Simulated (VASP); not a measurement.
# Nd2Y2Cl (P-3m1) in VASP: notebook

The runs below take Nd2Y2Cl through single point, with PBE.

All numbers are computed with VASP 6.6.1; they aren't measurements. Logs are shortened: lines on timing, memory, paths and dates and some standing lists are left out, and cuts for length are marked.

## Step 1: The cell of the first run

It takes space group P-3m1 (No. 164, trigonal). Conventional cell: a = 3.582 Å, b = 3.582 Å, c = 12.746 Å, α = 90.00°, β = 90.00°, γ = 120.00°. Within 4.0 Å of Nd (site symmetry 3m) lie 3 Cl at 3.02 Å and 3 Y at 3.47 Å and 6 Nd at 3.58 Å. Within 4.5 Å of Y (site symmetry 3m) lie 9 Y at 3.45 to 3.58 Å and 3 Nd at 3.47 Å. Cl (site symmetry -3m) has 6 Nd at 3.02 Å and 6 Cl at 3.58 Å within 4.0 Å.

## Step 2: Single point, PBE (28.33 Å³/atom)

Contents of INCAR:

```
PREC     = Accurate       # precision mode
ENCUT    = 500            # plane-wave cutoff, eV
EDIFF    = 1E-6           # SCF threshold, eV
ISMEAR   = 0              # smearing method
SIGMA    = 0.1            # smearing width, eV
LREAL    = F              # projectors in reciprocal space
LASPH    = T              # aspherical terms in the spheres
NELM     = 200            # most SCF steps
ALGO     = Normal         # electronic algorithm
ISIF     = 2              # what is computed and relaxed
LWAVE    = F              # write WAVECAR
LCHARG   = F              # write CHGCAR
GGA      = PE             # functional
NBANDS   = 34             # bands
GGA_COMPAT= F            
LMAXMIX  = 6              # l up to which the mixer works
```

Contents of KPOINTS:

```
regular mesh
0
Gamma
  12 12 4
```

Contents of POSCAR:

```
Nd2Y2Cl
1.0
    3.5821910511      0.0000000000      0.0000000000
   -1.7910955256      3.1022684514      0.0000000000
    0.0000000000      0.0000000000     12.7460678716
Nd Y Cl
2 2 1
Direct
    0.3333333333      0.6666666667      0.8269513706
    0.6666666667      0.3333333333      0.1730486294
    0.3333333333      0.6666666667      0.3919089460
    0.6666666667      0.3333333333      0.6080910540
    0.0000000000      0.0000000000      0.0000000000
```

Potentials or basis: VASP PAW PBE potentials, release 64 (Nd_3, Y_sv, Cl), 4f in core.

On the command line:

```sh
$ cat potpaw_PBE.64/Nd_3/POTCAR potpaw_PBE.64/Y_sv/POTCAR potpaw_PBE.64/Cl/POTCAR > POTCAR
$ mpirun -np 1 vasp_std > vasp.out
```

OUTCAR:

```text
PREC = Accurate
   ENCUT = 500
   EDIFF = 1E-6
   ISMEAR = 0
   LREAL = F
   LASPH = T
   NELM = 200
   ISIF = 2
   GGA = PE

 ion  position               nearest neighbor table
   1  0.333  0.667  0.827-   5 3.02   5 3.02   5 3.02   4 3.47   4 3.47   4 3.47
   2  0.667  0.333  0.173-   5 3.02   5 3.02   5 3.02   3 3.47   3 3.47   3 3.47
   3  0.333  0.667  0.392-   4 3.45   4 3.45   4 3.45   2 3.47   2 3.47   2 3.47
   4  0.667  0.333  0.608-   3 3.45   3 3.45   3 3.45   1 3.47   1 3.47   1 3.47
   5  0.000  0.000  0.000-   1 3.02   2 3.02   1 3.02   2 3.02   2 3.02   1 3.02

  LATTYP: Found a hexagonal cell.
 ALAT       =     3.5821910511
 C/A-ratio  =     3.5581764595

  Lattice vectors:

 A1 = (   3.5821910511,   0.0000000000,   0.0000000000)
 A2 = (  -1.7910955256,   3.1022684514,   0.0000000000)
 A3 = (   0.0000000000,   0.0000000000,  12.7460678716)

Analysis of symmetry for initial positions (statically):
=====================================================================
 Subroutine PRICEL returns:
 Original cell was already a primitive cell.

 Routine SETGRP: Setting up the symmetry group for a
 hexagonal supercell.

 Subroutine GETGRP returns: Found 12 space group operations
 (whereof 12 operations were pure point group operations)
 out of a pool of 24 trial point group operations.

The static configuration has the point symmetry D_3d.

Analysis of symmetry for dynamics (positions and initial velocities):
=====================================================================
 Subroutine PRICEL returns:
 Original cell was already a primitive cell.

 Routine SETGRP: Setting up the symmetry group for a
 hexagonal supercell.

 Subroutine GETGRP returns: Found 12 space group operations
 (whereof 12 operations were pure point group operations)
 out of a pool of 24 trial point group operations.

The dynamic configuration has the point symmetry D_3d.

 Subroutine INISYM returns: Found 12 space group operations
 (whereof 12 operations are pure point group operations),
 and found     1 'primitive' translations

----------------------------------------------------------------------------------------

                                     Primitive cell

  volume of cell :     141.6460

  direct lattice vectors                    reciprocal lattice vectors
     3.582191051  0.000000000  0.000000000     0.279158757  0.161172383  0.000000000
    -1.791095526  3.102268451  0.000000000     0.000000000  0.322344767  0.000000000
     0.000000000  0.000000000 12.746067872     0.000000000  0.000000000  0.078455568

  length of vectors
     3.582191051  3.582191051 12.746067872     0.322344767  0.322344767  0.078455568

  position of ions in fractional coordinates (direct lattice)
     0.333333333  0.666666667  0.826951371
     0.666666667  0.333333333  0.173048629
     0.333333333  0.666666667  0.391908946
     0.666666667  0.333333333  0.608091054
     0.000000000  0.000000000  0.000000000

  ion indices of the primitive-cell ions
   primitive index   ion index
                 1           1
                 2           2
                 3           3
                 4           4
                 5           5

----------------------------------------------------------------------------------------

 KPOINTS: regular mesh

Automatic generation of k-mesh.
 Grid dimensions read from file:
 generate k-points for:   12   12    4

 Generating k-lattice:

  Cartesian coordinates                     Fractional coordinates (reciprocal lattice)
     0.023263230  0.013431032  0.000000000     0.083333333  0.000000000  0.000000000
     0.000000000  0.026862064  0.000000000     0.000000000  0.083333333  0.000000000
     0.000000000  0.000000000  0.019613892     0.000000000  0.000000000  0.250000000

  Length of vectors
     0.026862064  0.026862064  0.019613892

  Shift w.r.t. Gamma in fractional coordinates (k-lattice)
     0.000000000  0.000000000  0.000000000

 Subroutine IBZKPT returns following result:
 ===========================================

 Found     69 irreducible k-points:

 Following reciprocal coordinates:
            Coordinates               Weight
  0.000000  0.000000  0.000000      1.000000
  0.083333  0.000000  0.000000      6.000000
  0.166667  0.000000  0.000000      6.000000
  0.250000  0.000000  0.000000      6.000000
  0.333333  0.000000  0.000000      6.000000
  0.416667 -0.000000  0.000000      6.000000
[... 16 lines left out ...]
  0.166667  0.000000  0.250000      6.000000
  0.000000  0.166667  0.250000      6.000000
 [... further k-points ...]
   k-points           NKPTS =     69   k-points in BZ     NKDIM =     69   number of bands    NBANDS=     34
   number of dos      NEDOS =    301   number of ions     NIONS =      5
   total plane-waves  NPLWV =  75264
   dimension x,y,z NGX =    28 NGY =   28 NGZ =   96
   dimension x,y,z NGXF=    56 NGYF=   56 NGZF=  192
   ions per type =               2   2   1
[... 47 lines left out ...]
 maximum number of plane-waves:      3658
 NGX is ok and might be reduce to    28
   NGX = 13   NGY = 13   NGZ = 47

 number of electron      50.9999999 magnetization

 Free energy of the ion-electron system (eV)
  ---------------------------------------------------
  ext. energy  EPLUGINS =         0.00000000
  ---------------------------------------------------
  free energy    TOTEN  =       -26.65857618 eV

  energy without entropy =      -26.61022854  energy(sigma->0) =      -26.63440236

 E-fermi :   4.3800     XC(G=0):  -9.9313

 val. band max:        4.3798042054   @ k =  -0.1667   0.4167   0.2500
 cond. band min:       4.3836844674   @ k =   0.1667   0.0833   0.0000
 fundamental gap:      0.0038802619
 Fermi energy:         4.3799715443

 k-point     1 :       0.0000    0.0000    0.0000
  band No.  band energies     occupation
      1     -38.0806      2.00000
      2     -38.0270      2.00000
      3     -33.7582      2.00000
      4     -33.7555      2.00000
      5     -18.3258      2.00000
      6     -17.9394      2.00000
[... 26 lines left out ...]
     33       6.1605      0.00000
     34       6.4308      0.00000

 k-point     2 :       0.0833    0.0000    0.0000
  band No.  band energies     occupation
      1     -38.0768      2.00000
      2     -38.0248      2.00000
      3     -33.7508      2.00000
      4     -33.7482      2.00000
      5     -18.3166      2.00000
      6     -17.9579      2.00000
[... 26 lines left out ...]
     33       6.3140      0.00000
     34       6.4010      0.00000

 k-point     3 :       0.1667    0.0000    0.0000
  band No.  band energies     occupation
      1     -38.0664      2.00000
      2     -38.0191      2.00000
      3     -33.7306      2.00000
      4     -33.7282      2.00000
      5     -18.2922      2.00000
      6     -18.0252      2.00000
[... 26 lines left out ...]
     33       6.4365      0.00000
     34       6.5568      0.00000

 k-point     4 :       0.2500    0.0000    0.0000
  band No.  band energies     occupation
      1     -38.0516      2.00000
      2     -38.0117      2.00000
      3     -33.7026      2.00000
      4     -33.7008      2.00000
      5     -18.2654      2.00000
      6     -18.1291      2.00000
[... 26 lines left out ...]
     33       6.6379      0.00000
     34       6.7198      0.00000

 k-point     5 :       0.3333    0.0000    0.0000
  band No.  band energies     occupation
      1     -38.0360      2.00000
      2     -38.0051      2.00000
      3     -33.6745      2.00000
      4     -33.6731      2.00000
      5     -18.2681      2.00000
      6     -18.2315      2.00000
[... 621 lines left out ...]
 k-point    22 :       0.0000    0.0833    0.2500
  band No.  band energies     occupation
      1     -38.0768      2.00000
      2     -38.0248      2.00000
      3     -33.7508      2.00000
      4     -33.7482      2.00000
      5     -18.3163      2.00000
      6     -17.9584      2.00000
[... 26 lines left out ...]
     33       6.2689      0.00000
     34       6.3762      0.00000

 k-point    23 :       0.1667    0.0000    0.2500
  band No.  band energies     occupation
      1     -38.0664      2.00000
      2     -38.0191      2.00000
      3     -33.7305      2.00000
      4     -33.7282      2.00000
      5     -18.2921      2.00000
      6     -18.0254      2.00000
[... 26 lines left out ...]
     33       6.4486      0.00000
     34       6.4628      0.00000

 k-point    24 :       0.0000    0.1667    0.2500
  band No.  band energies     occupation
      1     -38.0664      2.00000
      2     -38.0191      2.00000
      3     -33.7305      2.00000
      4     -33.7282      2.00000
      5     -18.2921      2.00000
      6     -18.0255      2.00000
[... 26 lines left out ...]
     33       6.3295      0.00000
     34       6.5863      0.00000

 [... further k-points ...]

------------------------ aborting loop because EDIFF is reached ----------------------------------------

  FORCE on cell =-STRESS in cart. coord.  units (eV):
  Direction    XX          YY          ZZ          XY          YZ          ZX
  --------------------------------------------------------------------------------------
  -------------------------------------------------------------------------------------
  Total        3.8497421      3.8497421      3.8850299     -0.0000000     -0.0000000      0.0000000
  in kB       43.5449570     43.5449570     43.9441024     -0.0000000     -0.0000000      0.0000000
  external PRESSURE =      43.6780055 kB  Pullay stress =       0.0000000 kB

 VOLUME and BASIS-vectors are now :
 -----------------------------------------------------------------------------
  energy-cutoff  :      500.00
  volume of cell :      141.65
      direct lattice vectors                 reciprocal lattice vectors
     3.582191051  0.000000000  0.000000000     0.279158757  0.161172383  0.000000000
    -1.791095526  3.102268451  0.000000000     0.000000000  0.322344767  0.000000000
     0.000000000  0.000000000 12.746067872     0.000000000  0.000000000  0.078455568

 POSITION                                       TOTAL-FORCE (eV/Angst)
 -----------------------------------------------------------------------------------
     -0.00000      2.06818     10.54038         0.000000     -0.000000      0.010622
      1.79110      1.03409      2.20569        -0.000000      0.000000     -0.010622
     -0.00000      2.06818      4.99530        -0.000000      0.000000      0.022090
      1.79110      1.03409      7.75077        -0.000000     -0.000000     -0.022090
      0.00000      0.00000      0.00000         0.000000      0.000000      0.000000
 -----------------------------------------------------------------------------------
    total drift:                                0.000000      0.000000      0.000000

  FREE ENERGIE OF THE ION-ELECTRON SYSTEM (eV)
  ---------------------------------------------------
  free  energy   TOTEN  =       -26.6585761819 eV

  energy  without entropy=      -26.6102285367  energy(sigma->0) =      -26.63440236
```

Run time: 13 min. Hardware: 1 thread of AMD EPYC, shared host; peak memory 0.45 GiB.

Results:

```yaml
Free_energy: -26.6586 eV
Pressure: 4.4 GPa
Largest_force: 0.022 eV/Å
Band_gap_on_the_k_mesh: zero (an odd number of electrons rules out a gap without spin polarisation)
```

Forces in eV/Å, atoms in the order of the input:
```
Nd   0.000  0.000  0.011
Nd   0.000  0.000 -0.011
Y    0.000  0.000  0.022
Y    0.000  0.000 -0.022
Cl   0.000  0.000  0.000
```

Caveat: the cell stands under pressure; spin-orbit coupling is left out, which moves the levels of the heavy elements; the 4f electrons are frozen in the core, so they carry no moment and show no levels; an odd number of electrons without spin polarisation forces a metal; a magnetic or distorted state may lie lower; the run has no spin polarisation. Spin polarisation is off, so any magnetic state and its effect on volume and gap are missing.

## Step 3: Single point, PBE (29.26 Å³/atom)

This run uses another cell than the first one, of 29.26 Å³/atom.

Contents of INCAR:

```
SYSTEM = Nd2Y2Cl
ALGO = Normal
EDIFF = 1E-6
ENCUT = 500
GGA = PE
GGA_COMPAT = .False.
ISIF = 2
ISMEAR = 0
LASPH = .True.
LCHARG = .True.
LELF = .True.
LMAXMIX = 6
LREAL = .False.
LVHAR = .True.
LWAVE = .False.
NBANDS = 34
NELM = 200
PREC = Accurate
SIGMA = 0.1
```

Contents of KPOINTS:

```
k-points
0
Gamma
  12 12 4
  0 0 0
```

Contents of POSCAR:

```
Nd2Y2Cl
1.0
    3.6263582833      0.0000000000      0.0000000000
   -1.8131791416      3.1405183965      0.0000000000
    0.0000000000      0.0000000000     12.8475038683
Nd Y Cl
2 2 1
Direct
    0.3333333333      0.6666666667      0.8271519145
    0.6666666667      0.3333333333      0.1728480855
    0.3333333333      0.6666666667      0.3914592249
    0.6666666667      0.3333333333      0.6085407751
    0.0000000000      0.0000000000      0.0000000000
```

Potentials or basis: VASP PAW PBE potentials, release 64 (Nd_3, Y_sv, Cl), 4f in core.

On the command line:

```sh
$ cat potpaw_PBE.64/Nd_3/POTCAR potpaw_PBE.64/Y_sv/POTCAR potpaw_PBE.64/Cl/POTCAR > POTCAR
$ mpirun -np 1 vasp_std > vasp.out
```

Wall time 12 min (1 thread of AMD EPYC, shared host); peak memory 0.45 GiB.

The run converged. Its results:

| Property | Result |
| --- | --- |
| Free energy | -26.7621 eV |
| Pressure | 2.7 GPa |
| Largest force | 0.021 eV/Å |
| Band gap on the k mesh | zero (an odd number of electrons rules out a gap without spin polarisation) |

Forces in eV/Å, atoms in the order of the input:
```
Nd   0.000  0.000  0.011
Nd   0.000  0.000 -0.011
Y    0.000  0.000  0.021
Y    0.000  0.000 -0.021
Cl   0.000  0.000  0.000
```

Levels at points of the mesh, in eV from the Fermi level:
| k point | band 23 | band 24 | band 25 | band 26 | band 27 | band 28 |
| --- | --- | --- | --- | --- | --- | --- |
| (0.00, 0.00, 0.00) | -2.25 | -1.51 | 0.52 | 1.11 | 1.15 | 1.15 |
| (0.50, 0.00, 0.00) | -1.45 | -1.01 | -0.66 | -0.16 | -0.03 | 0.74 |
| (0.00, 0.00, 0.50) | -2.02 | -1.49 | 0.72 | 0.87 | 1.22 | 1.22 |
| (0.50, 0.00, 0.50) | -1.41 | -1.28 | -0.35 | -0.22 | 0.00 | 0.69 |

Caveat: spin-orbit coupling is left out, which moves the levels of the heavy elements; the 4f electrons are frozen in the core, so they carry no moment and show no levels; an odd number of electrons without spin polarisation forces a metal; a magnetic or distorted state may lie lower; the run has no spin polarisation. Spin polarisation is off, so any magnetic state and its effect on volume and gap are missing.

## Step 4: Single point, PBE (30.20 Å³/atom)

This run uses another cell than the first one, of 30.20 Å³/atom.

INCAR: that of step 3 with these lines changed.

```diff
@@ -9,7 +9,5 @@
 LASPH = .True.
-LCHARG = .True.
-LELF = .True.
+LCHARG = .False.
 LMAXMIX = 6
 LREAL = .False.
-LVHAR = .True.
 LWAVE = .False.
```

KPOINTS is that of step 3.

Contents of POSCAR:

```
Nd2Y2Cl
1.0
    3.6691563345      0.0000000000      0.0000000000
   -1.8345781673      3.1775825961      0.0000000000
    0.0000000000      0.0000000000     12.9500553600
Nd Y Cl
2 2 1
Direct
    0.3333333333      0.6666666667      0.8272901711
    0.6666666667      0.3333333333      0.1727098289
    0.3333333333      0.6666666667      0.3910409849
    0.6666666667      0.3333333333      0.6089590151
    0.0000000000      0.0000000000      0.0000000000
```

On the command line:

```sh
$ cat potpaw_PBE.64/Nd_3/POTCAR potpaw_PBE.64/Y_sv/POTCAR potpaw_PBE.64/Cl/POTCAR > POTCAR
$ mpirun -np 1 vasp_std > vasp.out
```

Wall time 11 min (1 thread of AMD EPYC, shared host); peak memory 0.46 GiB.

Results (log left out):

```
Free energy            : -26.8210 eV
Pressure               : 1.3 GPa
Largest force          : 0.020 eV/Å
Band gap on the k mesh : zero (an odd number of electrons rules out a gap without spin polarisation)
```

Forces in eV/Å, atoms in the order of the input:
```
Nd   0.000  0.000  0.009
Nd   0.000  0.000 -0.009
Y    0.000  0.000  0.020
Y    0.000  0.000 -0.020
Cl   0.000  0.000  0.000
```

Levels at points of the mesh, in eV from the Fermi level:
```
           k point  band 24  band 25  band 26  band 27  band 28  band 29
(0.00, 0.00, 0.00)    -1.48     0.48     1.13     1.13     1.13     1.55
(0.50, 0.00, 0.00)    -0.99    -0.62    -0.14    -0.04     0.70     1.33
(0.00, 0.00, 0.50)    -1.48     0.73     0.81     1.20     1.20     1.45
(0.50, 0.00, 0.50)    -1.22    -0.33    -0.23     0.00     0.69     1.22
```

Caveat: spin-orbit coupling is left out, which moves the levels of the heavy elements; the 4f electrons are frozen in the core, so they carry no moment and show no levels; an odd number of electrons without spin polarisation forces a metal; a magnetic or distorted state may lie lower; the run has no spin polarisation. Spin polarisation is off, so any magnetic state and its effect on volume and gap are missing.

## Step 5: Summary

```csv
cell,gap on the mesh (eV),pressure (GPa),largest force (eV/Å)
"a = 3.582, b = 3.582, c = 12.746 Å, angles 90.0, 90.0, 120.0°, 5 atoms, atomic positions A",none,4.4,0.02
"a = 3.626, b = 3.626, c = 12.848 Å, angles 90.0, 90.0, 120.0°, 5 atoms, atomic positions B",none,2.7,0.02
"a = 3.669, b = 3.669, c = 12.950 Å, angles 90.0, 90.0, 120.0°, 5 atoms, atomic positions C",none,1.3,0.02
```

Alike in all rows: task single point; level PBE; potentials or basis VASP PAW PBE potentials, release 64 (Nd_3, Y_sv, Cl), 4f in core; no spin polarisation; k mesh 12 × 12 × 4; cutoff (eV) 500; smearing gaussian 0.1 eV.

Caveats: spin-orbit coupling is left out, which moves the levels of the heavy elements; the 4f electrons are frozen in the core, so they carry no moment and show no levels; an odd number of electrons without spin polarisation forces a metal; a magnetic or distorted state may lie lower; the run has no spin polarisation; the cell stands under pressure (at least some runs).

Total energies depend on the potentials used, so only differences within one code and one set of settings carry meaning.
